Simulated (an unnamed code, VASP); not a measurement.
**One calculation of Tc, two programs**

Contents of INCAR:

```
PREC = Accurate ; ENCUT = 520
EDIFF = 1E-7 ; ISMEAR = -1
SIGMA = 0.05 ; LREAL = False
LASPH = True ; NELM = 100
ALGO = Fast ; ISIF = 2
LWAVE = False ; LCHARG = True
GGA = PS ; LELF = True
LVHAR = True ; NBANDS = 34
```

Contents of KPOINTS:

```
Automatic mesh
0
Gamma
  11 11 3
```

File POSCAR:

```
Tc
1.0
    2.7393552909      0.0000000000      0.0000000000
   -1.3696776454      2.3723512719      0.0000000000
    0.0000000000      0.0000000000      8.7696844400
Tc
4
Direct
    0.6503330000      0.3266860000      0.7534020000
    0.0067170000     -0.0011870000      0.5029540000
    0.3432900000      0.6766430000      0.2433120000
    0.0031020000      0.0016420000     -0.0015520000
```

File input.yaml:

```yaml
crystal:
  lattice:
    - [2.7393552909, 0.0, 0.0]
    - [-1.3696776454, 2.3723512719, 0.0]
    - [0.0, 0.0, 8.76968444]
  atoms:
    - { symbol: Tc, position: [0.650333, 0.326686, 0.753402] }
    - { symbol: Tc, position: [0.006717, -0.001187, 0.502954] }
    - { symbol: Tc, position: [0.34329, 0.676643, 0.243312] }
    - { symbol: Tc, position: [0.003102, 0.001642, -0.001552] }
kpoints:
  mp_grid: { grid: [11, 11, 3] }
scf:
  occupations: { method: fermi_dirac, width: 0.05 }
hamiltonian:
  xc: pbesol
  pseudopotentials: { kind: all_electron, lapw: { basis_error: 0.001 } }
output:
  forces: true
  stress: true
  eigenvalues: true
  populations: true
```

Change from the starting cell: atoms moved at random, drawn with an rms of 0.05 Å.

Alike in both runs: task single point; functional PBEsol; k mesh 11 × 11 × 3; occupations fermi-dirac, width 0.05 eV; no spin polarisation.

|  | VASP | unnamed code |
| --- | --- | --- |
| version | VASP 6.6.1 | unnamed code |
| potentials or method | VASP PAW PBE potentials, release 64 (Tc_pv), cutoff 520 eV | all-electron LAPW, scalar-relativistic |

```tsv
	VASP	unnamed code	unnamed code less VASP
gap on the k mesh at the Fermi level (eV)	none	none	-
pressure (GPa)	-5.5	-4.8	+0.68
traceless stress, the component that is largest in VASP (GPa)	1.41	1.44	+0.027
rms of the force components (eV/Å)	0.322	0.325	+0.0023
```

VASP's potentials were made for PBE, not for PBEsol. Atom by atom the forces differ by 0.004 eV/Å (rms over components). A gap of «none» marks a metal or a gap that the smearing closes. The unnamed code ran all-electron here, and VASP with PAW potentials.

Time and hardware:

|  | VASP | unnamed code |
| --- | --- | --- |
| wall time | not given | 9.7 min |
| run on | 1 core | 2 threads |
| processor | Intel Xeon 6975P-C (Granite Rapids) | Arm Neoverse N1 |
| launch command | `mpirun -np 1 vasp_std > vasp.out` | `dft run input.yaml --threads 2 --pin off --max-ram 8192MiB --backend cpu --events-out ev --progress --plain --runs-dir out` |

Each time is that of a single run on a shared host, so it is rough. A time includes anything else that the run computed. The unnamed code was a development build.
